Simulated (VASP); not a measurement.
A run of VASP 6.6.1:

Contents of INCAR:

```
PREC = Accurate
ENCUT = 400
EDIFF = 1E-6
ISMEAR = -5
SIGMA = 0.1
LREAL = F
LASPH = T
NELM = 120
ALGO = Normal
ISIF = 2
LWAVE = F
LCHARG = T
GGA = RE
LELF = T
LVHAR = T
NBANDS = 23
GGA_COMPAT = F
```

File KPOINTS:

```
regular mesh
0
Gamma
  5 5 4
```

POSCAR

```
SiAg
1.0
    0.0598370000      4.3472350000     -0.0312120000
    4.3249750000      0.0598370000      0.0284380000
    2.1583840000      2.2408760000     -4.9847000000
Si Ag
2 2
Direct
    0.4246860000      0.3651380000      0.2134490000
    0.6476210000      0.6233280000      0.7545360000
    0.7333560000      0.2476930000      0.5228610000
    0.2910930000      0.7434790000      0.4786800000
```

Potentials or basis: VASP PAW PBE potentials, release 64 (Si, Ag).

The run is started by

```bash
$ cat potpaw_PBE.64/Si/POTCAR potpaw_PBE.64/Ag/POTCAR > POTCAR
$ mpirun -np 1 vasp_std > vasp.out
```

Hardware: 1 thread of Intel Xeon 8481C, on a shared host.

Estimate the wall time of this run.

It took 79 s on 1 thread of Intel Xeon 8481C (shared host), peak memory 0.21 GiB. Counts: scf iterations 17, k points 51.
